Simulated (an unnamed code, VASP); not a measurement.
**TePtSe3 in VASP and in the unnamed code**

```
Te Pt Se
1.0
     3.61206    2.08542    2.87175
    -3.61206    2.08542    2.87175
     0.00000   -4.17084    2.87175
Te Pt Se
1 1 3
Direct
  0.50000 0.50000 0.50000
  0.00000 0.00000 0.00000
  0.07803 0.50000 0.92197
  0.92197 0.07803 0.50000
  0.50000 0.92197 0.07803
```

Change from the starting cell: species swapped into the Ag3SI type (R32, No. 155).

Alike in both runs: task single point; functional PBE; k mesh 3 × 3 × 3; occupations gaussian, width 0.1 eV; no spin polarisation.

|  | VASP | unnamed code |
| --- | --- | --- |
| version | VASP 6.6.1 | unnamed code |
| potentials or method | VASP PAW PBE potentials, release 64 (Te, Pt, Se) | scalar-relativistic, plane waves, PAW |
| plane-wave cutoff (eV) | 520 | 420 |
| valence electrons in the cell | 34 | 82 |

```csv
,VASP,unnamed code,unnamed code less VASP
gap on the k mesh at the Fermi level (eV),none,none,-
pressure (GPa),-2.8,-2.8,+0.03
"traceless stress, the component that is largest in VASP (GPa)",3.53,3.51,-0.015
rms of the force components (eV/Å),0.173,0.170,-0.0028
```

Atom by atom the forces differ by 0.003 eV/Å (rms over components). A gap of «none» marks a metal or a gap that the smearing closes. With one functional, cell and mesh, what is left measures potentials, basis and numerics. VASP's potentials hold 34 valence electrons a cell and the unnamed code's 82, so a difference there can come from the potentials and not from the codes.

The k mesh is coarse, so the values compare programs but aren't converged. Neither program's run includes spin-orbit coupling.

How long it took:

|  | VASP | unnamed code |
| --- | --- | --- |
| wall time | not given | 1.9 s |
| run on | 1 core | 1 thread |
| processor | AMD EPYC 9R45 (Zen 5) | Intel Xeon 6975P-C (Granite Rapids) |
| launch command | `mpirun -np 1 vasp_std > vasp.out` | `dft run input.yaml --threads 1 --pin off --max-ram 2560MiB --backend cpu --events-out ev --progress --plain --runs-dir out` |

Each time is that of a single run on a host shared with other jobs, which can slow it. A time includes anything else that the run computed. The unnamed code was a development build. These times show the scale of the cost.
